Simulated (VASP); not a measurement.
# SnTe: single point with PBEsol

SnTe:

```
Sn Te
1.0
     5.10693    0.00000    0.00000
     2.55347    4.42273    0.00000
     2.55347    1.47424    4.16979
Sn Te
1 1
Direct
  0.00000 0.00000 0.00000
  0.75000 0.75000 0.75000
```

```yaml
Program: VASP 6.6.1
Task: single point
Functional: PBEsol
Potentials_or_basis: VASP PAW PBE potentials, release 64 (Sn_d, Te)
Cutoff: 500 eV
k_mesh: 6 × 6 × 6
Occupations: gaussian, width 0.01 eV
Spin: non-collinear spin, zero start, spin-orbit coupling
Starting_moments: "[[0.0, 0.0, 0.0], [0.0, 0.0, 0.0]] μB"
```

```yaml
Pressure: -1.3 GPa
Net_moment: 0.00 μB per cell
Valence_electrons_inside_the_program's_atomic_spheres: Sn 12.05; Te 3.35
```

Moments on the atoms (μB; x, y, z):
```
Sn  0.00 0.00 0.00
Te  0.00 0.00 0.00
```

Run time: 3 min on 1 thread of Intel(R) Xeon(R) Processor (Emerald Rapids) (shared host), peak memory 0.53 GiB.

Caveat: the PAW data sets were made with another functional, which shifts forces and pressure a little.
